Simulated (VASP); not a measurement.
# Ru (P6_3/mmc) in VASP: single point with r2SCAN

Aim: the single point of Ru with r2SCAN.

Program: VASP 6.6.1. These are calculated values, not measurements. Logs are shortened: lines on timing, memory, paths and dates and some standing lists are left out, and cuts for length are marked.

**1. The cell of the first run**

Symmetry: P6_3/mmc, No. 194, hexagonal system. The conventional cell has a = 2.702 Å, b = 2.702 Å, c = 4.256 Å, α = 90.00°, β = 90.00°, γ = 120.00°. Ru (site symmetry -6m2) has 12 Ru at 2.64 to 2.70 Å within 3.5 Å.

**2. Single point, r2SCAN**

POSCAR reads:

```
Ru
1.0
    2.7018719364      0.0000000000      0.0000000000
   -1.3509359682      2.3398897347      0.0000000000
    0.0000000000      0.0000000000      4.2561134271
Ru
2
Direct
    0.3333333333      0.6666666667      0.2500000000
    0.6666666667      0.3333333333      0.7500000000
```

INCAR.step1 reads:

```
SYSTEM = Ru
PREC = Accurate
ENCUT = 620
ISMEAR = -1
SIGMA = 0.05
LREAL = .FALSE.
LASPH = .TRUE.
NELM = 120
NBANDS = 23
GGA = PE
ALGO = Normal
EDIFF = 1E-5
LWAVE = .TRUE.
LCHARG = .FALSE.
GGA_COMPAT = .FALSE.
```

INCAR.step2 reads:

```
SYSTEM = Ru
PREC = Accurate
ENCUT = 620
EDIFF = 1E-6
ISMEAR = -1
SIGMA = 0.05
LREAL = .FALSE.
LASPH = .TRUE.
NELM = 120
ALGO = Normal
ISIF = 2
LWAVE = .FALSE.
LCHARG = .FALSE.
METAGGA = R2SCAN
LMIXTAU = .TRUE.
NBANDS = 23
ISTART = 1
GGA_COMPAT = .FALSE.
```

KPOINTS reads:

```
Automatic mesh
0
G
  20 20 12
  0 0 0
```

Potentials or basis: VASP PAW PBE potentials, release 64 (Ru_sv).

Launch:

```console
cat potpaw_PBE.64/Ru_sv/POTCAR > POTCAR
cp INCAR.step1 INCAR
mpirun -np 1 vasp_std > vasp.out
cp INCAR.step2 INCAR
mpirun -np 1 vasp_std > vasp.out
```

OUTCAR:

```text
SYSTEM = Ru
   PREC = Accurate
   ENCUT = 620
   EDIFF = 1E-6
   ISMEAR = -1
   LREAL = .FALSE.
   LASPH = .TRUE.
   NELM = 120
   ISIF = 2
   METAGGA = R2SCAN
   ISTART = 1

 ion  position               nearest neighbor table
   1  0.333  0.667  0.250-   2 2.64   2 2.64   2 2.64   2 2.64   2 2.64   2 2.64
   2  0.667  0.333  0.750-   1 2.64   1 2.64   1 2.64   1 2.64   1 2.64   1 2.64

  LATTYP: Found a hexagonal cell.
 ALAT       =     2.7018719364
 C/A-ratio  =     1.5752461728

  Lattice vectors:

 A1 = (   2.7018719364,   0.0000000000,   0.0000000000)
 A2 = (  -1.3509359682,   2.3398897347,   0.0000000000)
 A3 = (   0.0000000000,   0.0000000000,   4.2561134271)

Analysis of symmetry for initial positions (statically):
=====================================================================
 Subroutine PRICEL returns:
 Original cell was already a primitive cell.

 Routine SETGRP: Setting up the symmetry group for a
 hexagonal supercell.

 Subroutine GETGRP returns: Found 24 space group operations
 (whereof 12 operations were pure point group operations)
 out of a pool of 24 trial point group operations.

The static configuration has the point symmetry D_3d.
 The point group associated with its full space group is D_6h.

Analysis of symmetry for dynamics (positions and initial velocities):
=====================================================================
 Subroutine PRICEL returns:
 Original cell was already a primitive cell.

 Routine SETGRP: Setting up the symmetry group for a
 hexagonal supercell.

 Subroutine GETGRP returns: Found 24 space group operations
 (whereof 12 operations were pure point group operations)
 out of a pool of 24 trial point group operations.

The dynamic configuration has the point symmetry D_3d.
 The point group associated with its full space group is D_6h.

 Subroutine INISYM returns: Found 24 space group operations
 (whereof 12 operations are pure point group operations),
 and found     1 'primitive' translations

----------------------------------------------------------------------------------------

                                     Primitive cell

  volume of cell :      26.9075

  direct lattice vectors                    reciprocal lattice vectors
     2.701871936  0.000000000  0.000000000     0.370113767  0.213685283  0.000000000
    -1.350935968  2.339889735  0.000000000     0.000000000  0.427370566  0.000000000
     0.000000000  0.000000000  4.256113427     0.000000000  0.000000000  0.234956144

  length of vectors
     2.701871936  2.701871936  4.256113427     0.427370566  0.427370566  0.234956144

  position of ions in fractional coordinates (direct lattice)
     0.333333333  0.666666667  0.250000000
     0.666666667  0.333333333  0.750000000

  ion indices of the primitive-cell ions
   primitive index   ion index
                 1           1
                 2           2

----------------------------------------------------------------------------------------

 KPOINTS: Automatic mesh

Automatic generation of k-mesh.
 Grid dimensions read from file:
 generate k-points for:   20   20   12

 Generating k-lattice:

  Cartesian coordinates                     Fractional coordinates (reciprocal lattice)
     0.018505688  0.010684264  0.000000000     0.050000000  0.000000000  0.000000000
     0.000000000  0.021368528  0.000000000     0.000000000  0.050000000  0.000000000
     0.000000000  0.000000000  0.019579679     0.000000000  0.000000000  0.083333333

  Length of vectors
     0.021368528  0.021368528  0.019579679

  Shift w.r.t. Gamma in fractional coordinates (k-lattice)
     0.000000000  0.000000000  0.000000000

 Subroutine IBZKPT returns following result:
 ===========================================

 Found    308 irreducible k-points:

 Following reciprocal coordinates:
            Coordinates               Weight
  0.000000  0.000000  0.000000      1.000000
  0.050000  0.000000  0.000000      6.000000
  0.100000  0.000000  0.000000      6.000000
  0.150000  0.000000  0.000000      6.000000
  0.200000  0.000000  0.000000      6.000000
  0.250000  0.000000  0.000000      6.000000
[... 16 lines left out ...]
  0.200000  0.100000  0.000000     12.000000
  0.250000  0.100000  0.000000     12.000000
 [... further k-points ...]
   k-points           NKPTS =    308   k-points in BZ     NKDIM =    308   number of bands    NBANDS=     23
   number of dos      NEDOS =    301   number of ions     NIONS =      2
   total plane-waves  NPLWV =  20736
   dimension x,y,z NGX =    24 NGY =   24 NGZ =   36
   dimension x,y,z NGXF=    48 NGYF=   48 NGZF=   72
   ions per type =               2
   NGX,Y,Z   is equivalent  to a cutoff of  14.77, 14.77, 14.06 a.u.
   NGXF,Y,Z  is equivalent  to a cutoff of  29.53, 29.53, 28.12 a.u.
 SYSTEM =  Ru
   PREC   = accura    normal or accurate (medium, high low for compatibility)
   ISTART =      1    job   : 0-new  1-cont  2-samecut
   ICHARG =      0    charge: 1-file 2-atom 10-const
   ISPIN  =      1    spin polarized calculation?
   LNONCOLLINEAR =      F non collinear calculations
   LSORBIT =      F    spin-orbit coupling
   LASPH  =      T    aspherical Exc in radial PAW
   ENCUT  =  620.0 eV  45.57 Ry    6.75 a.u.   5.49  5.49  8.64*2*pi/ulx,y,z
   NELM   =    120;   NELMIN=  2; NELMDL=  0     # of ELM steps
   EDIFF  = 0.1E-05   stopping-criterion for ELM
   LREAL  =      F    real-space projection
   EDIFFG = 0.1E-04   stopping-criterion for IOM
   NSW    =      0    number of steps for IOM
   IBRION =     -1    ionic relax: 0-MD 1-quasi-New 2-CG
   NFREE  =      0    steps in history (QN), initial steepest desc. (CG)
   ISIF   =      2    stress and relaxation
   ISYM   =      2    0-nonsym 1-usesym 2-fastsym
   POTIM  = 0.5000    time-step for ionic-motion
   TEBEG  =    0.0;   TEEND  =   0.0 temperature during run
   PSTRESS=    0.0 pullay stress
   NELECT =      32.0000    total number of electrons
   NUPDOWN=      -1.0000    fix difference up-down
   EMIN   =  10.00;   EMAX   =-10.00  energy-range for DOS
   EFERMI =   0.00;   METHOD = LEGACY
   ISMEAR =    -1;   SIGMA  =   0.05  broadening in eV -4-tet -1-fermi 0-gaus
   EFERMI_NEDOS =   21; number of points for ismear=-14 and -15
   IALGO  =     38    algorithm
   IMIX   =      4    mixing-type and parameters
     AMIX     =   0.40;   BMIX     =  1.00
     AMIX_MAG =   1.60;   BMIX_MAG =  1.00
  volume/ion in A,a.u.               =      13.45        90.79
  Fermi-wavevector in a.u.,A,eV,Ry     =   1.734471  3.277675 40.931626  3.008390
  Thomas-Fermi vector in A             =   2.808261
   LORBIT       =      0    0 simple, 1 ext, 2 COOP (PROOUT), +10 PAW based schemes
   METAGGA = R2SCAN    functional components
   LHFCALC =     F    Hartree Fock is set to
   AEXX    =    0.0000 exact exchange contribution
   IVDW    =     0    specifies the selected vdW correction
   LEPSILON=     F    determine dielectric tensor
   LRPA    =     F    only Hartree local field effects (RPA)
 non-spin polarized calculation
  energy-cutoff  :      620.00
  volume of cell :       26.91
 maximum number of plane-waves:       972
 NGX is ok and might be reduce to    24

 number of electron      31.9999997 magnetization

 Free energy of the ion-electron system (eV)
  ---------------------------------------------------
  ext. energy  EPLUGINS =         0.00000000
  ---------------------------------------------------
  free energy    TOTEN  =       -50.94911233 eV

  energy without entropy =      -50.93609373  energy(sigma->0) =      -50.94260303

 E-fermi :  15.2717     XC(G=0): -15.6049

 val. band max:       15.2542959744   @ k =   0.3000   0.1500   0.2500
 cond. band min:      15.2763550873   @ k =   0.3000   0.0000   0.2500
 fundamental gap:      0.0220591130
 Fermi energy:        15.2717265090

 k-point     1 :       0.0000    0.0000    0.0000
  band No.  band energies     occupation
      1     -60.1319      2.00000
      2     -59.8939      2.00000
      3     -29.8962      2.00000
      4     -28.8664      2.00000
      5     -28.8664      2.00000
      6     -28.6744      2.00000
[... 15 lines left out ...]
     22      30.7622      0.00000
     23      33.4855      0.00000

 k-point     2 :       0.0500    0.0000    0.0000
  band No.  band energies     occupation
      1     -60.1277      2.00000
      2     -59.8924      2.00000
      3     -29.8867      2.00000
      4     -28.8864      2.00000
      5     -28.8732      2.00000
      6     -28.6952      2.00000
[... 15 lines left out ...]
     22      30.9324      0.00000
     23      33.5975      0.00000

 k-point     3 :       0.1000    0.0000    0.0000
  band No.  band energies     occupation
      1     -60.1156      2.00000
      2     -59.8879      2.00000
      3     -29.8586      2.00000
      4     -28.9444      2.00000
      5     -28.8927      2.00000
      6     -28.7554      2.00000
[... 15 lines left out ...]
     22      31.3836      0.00000
     23      33.9005      0.00000

 k-point     4 :       0.1500    0.0000    0.0000
  band No.  band energies     occupation
      1     -60.0963      2.00000
      2     -59.8811      2.00000
      3     -29.8133      2.00000
      4     -29.0348      2.00000
      5     -28.9225      2.00000
      6     -28.8476      2.00000
[... 15 lines left out ...]
     22      31.8387      0.00000
     23      34.2115      0.00000

 k-point     5 :       0.2000    0.0000    0.0000
  band No.  band energies     occupation
      1     -60.0714      2.00000
      2     -59.8732      2.00000
      3     -29.7531      2.00000
      4     -29.1489      2.00000
      5     -28.9617      2.00000
      6     -28.9590      2.00000
[... 434 lines left out ...]
 k-point    22 :       0.1500    0.1000    0.0000
  band No.  band energies     occupation
      1     -60.0613      2.00000
      2     -59.8702      2.00000
      3     -29.7281      2.00000
      4     -29.1612      2.00000
      5     -29.0756      2.00000
      6     -28.9140      2.00000
[... 15 lines left out ...]
     22      31.5685      0.00000
     23      32.7873      0.00000

 k-point    23 :       0.2000    0.1000    0.0000
  band No.  band energies     occupation
      1     -60.0337      2.00000
      2     -59.8631      2.00000
      3     -29.6574      2.00000
      4     -29.2750      2.00000
      5     -29.1668      2.00000
      6     -28.9758      2.00000
[... 15 lines left out ...]
     22      30.1136      0.00000
     23      31.7393      0.00000

 k-point    24 :       0.2500    0.1000    0.0000
  band No.  band energies     occupation
      1     -60.0046      2.00000
      2     -59.8573      2.00000
      3     -29.5790      2.00000
      4     -29.3934      2.00000
      5     -29.2537      2.00000
      6     -29.0358      2.00000
[... 15 lines left out ...]
     22      28.3667      0.00000
     23      30.6612      0.00000

 [... further k-points ...]

------------------------ aborting loop because EDIFF is reached ----------------------------------------

  FORCE on cell =-STRESS in cart. coord.  units (eV):
  Direction    XX          YY          ZZ          XY          YZ          ZX
  --------------------------------------------------------------------------------------
  -------------------------------------------------------------------------------------
  Total        0.1871223      0.1871223      0.1901030      0.0000000      0.0000000      0.0000000
  in kB       11.1419906     11.1419906     11.3194720      0.0000000      0.0000000      0.0000000
  external PRESSURE =      11.2011511 kB  Pullay stress =       0.0000000 kB

 VOLUME and BASIS-vectors are now :
 -----------------------------------------------------------------------------
  energy-cutoff  :      620.00
  volume of cell :       26.91
      direct lattice vectors                 reciprocal lattice vectors
     2.701871936  0.000000000  0.000000000     0.370113767  0.213685283  0.000000000
    -1.350935968  2.339889735  0.000000000     0.000000000  0.427370566  0.000000000
     0.000000000  0.000000000  4.256113427     0.000000000  0.000000000  0.234956144

 POSITION                                       TOTAL-FORCE (eV/Angst)
 -----------------------------------------------------------------------------------
     -0.00000      1.55993      1.06403        -0.000000      0.000000      0.000000
      1.35094      0.77996      3.19209         0.000000      0.000000      0.000000
 -----------------------------------------------------------------------------------
    total drift:                               -0.000000      0.000000     -0.000000

  FREE ENERGIE OF THE ION-ELECTRON SYSTEM (eV)
  ---------------------------------------------------
  free  energy   TOTEN  =       -50.9491123291 eV

  energy  without entropy=      -50.9360937304  energy(sigma->0) =      -50.94260303
```

Run time: 5.5 min. Hardware: 1 thread of Intel Xeon 6975P-C (Granite Rapids), shared host; peak memory 0.31 GiB.

Results:

```yaml
Free_energy: -50.9491 eV
Pressure: 1.1 GPa
Band_gap_on_the_k_mesh: zero (bands 16 and 17 overlap by 3.43 eV)
```

Caveat: the PAW data sets were made with another functional, which shifts forces and pressure a little.

The gap in the log of VASP goes by the Fermi energy; the results here count the filled bands.